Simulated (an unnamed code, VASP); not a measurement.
**Ag: VASP beside the unnamed code**

The input POSCAR:

```
Ag
1.0
    2.8616308687      0.0000000000      0.0000000000
   -1.4308154344      2.4782450286      0.0000000000
    0.0000000000      0.0000000000      9.3249896815
Ag
4
Direct
    0.3333333333      0.6666666667      0.2500000000
    0.6666666667      0.3333333333      0.7500000000
    0.0000000000      0.0000000000      0.0000000000
    0.0000000000      0.0000000000      0.5000000000
```

Contents of INCAR.step1:

```
PREC = Accurate
ENCUT = 520
ISMEAR = 0
SIGMA = 0.15
LREAL = False
LASPH = True
NELM = 60
NBANDS = 30
GGA = PE
ALGO = Normal
EDIFF = 1E-4
LWAVE = True
LCHARG = False
```

Contents of INCAR.step2:

```
PREC = Accurate
ENCUT = 520
EDIFF = 1E-6
ISMEAR = 0
SIGMA = 0.15
LREAL = False
LASPH = True
NELM = 60
ALGO = Normal
ISIF = 2
LWAVE = False
LCHARG = True
METAGGA = R2SCAN
LMIXTAU = True
LELF = True
LVHAR = True
NBANDS = 30
ISTART = 1
```

File KPOINTS:

```
regular mesh
0
Gamma
  18 18 6
```

Input for the unnamed code:

```yaml
crystal:
  lattice:
    - [2.8616308687, 0.0, 0.0]
    - [-1.4308154344, 2.4782450286, 0.0]
    - [0.0, 0.0, 9.3249896815]
  atoms:
    - { symbol: Ag, position: [0.3333333333, 0.6666666667, 0.25] }
    - { symbol: Ag, position: [0.6666666667, 0.3333333333, 0.75] }
    - { symbol: Ag, position: [0.0, 0.0, 0.0] }
    - { symbol: Ag, position: [0.0, 0.0, 0.5] }
basis:
  ecutwfc: 500
kpoints:
  mp_grid: { grid: [18, 18, 6] }
hamiltonian:
  xc: r2scan
scf:
  occupations: { method: gaussian, width: 0.15 }
output:
  forces: true
  stress: true
  eigenvalues: true
```

Change from the starting cell: strain -0.015 along x and y, -0.015 along z, atoms carried along.

Alike in both runs: task single point; functional r2SCAN; k mesh 18 × 18 × 6; occupations gaussian, width 0.15 eV; no spin polarisation.

|  | VASP | unnamed code |
| --- | --- | --- |
| version | VASP 6.6.1 | unnamed code |
| potentials or method | VASP PAW PBE potentials, release 64 (Ag) | scalar-relativistic, plane waves, PAW |
| plane-wave cutoff (eV) | 520 | 500 |
| valence electrons in the cell | 44 | 76 |

The unnamed code gave:

| Property | Result |
| --- | --- |
| gap on the k mesh at the Fermi level (eV) | none |
| pressure (GPa) | 5.4 |
| traceless stress, the component that is largest in VASP (GPa) | 0.21 |

**Question.** Which values does VASP return?

**Answer.** gap on the k mesh at the Fermi level (eV): none; pressure (GPa): 5.6; traceless stress, the component that is largest in VASP (GPa): 0.21.

VASP's potentials were made for PBE, not for r2SCAN. A gap of «none» marks a metal or a gap that the smearing closes. The functional is the same, so the differences come from potentials, cutoffs and numerics. VASP's potentials hold 44 valence electrons a cell and the unnamed code's 76, so a difference there can come from the potentials and not from the codes.

Run times:

|  | VASP | unnamed code |
| --- | --- | --- |
| wall time | not given | 15 s |
| run on | 1 core | 2 threads |
| processor | Intel Xeon 8259CL | virtual AMD Turin (Zen 5) |
| launch command | `mpirun -np 1 vasp_std > vasp.out` | `dft run input.yaml --threads 2 --pin off --max-ram 5120MiB --backend cpu --events-out ev --progress --plain --runs-dir out` |

Each time is that of a single run on a shared host, so it is rough. A time includes anything else that the run computed. The unnamed code was a development build. These times show the scale of the cost.
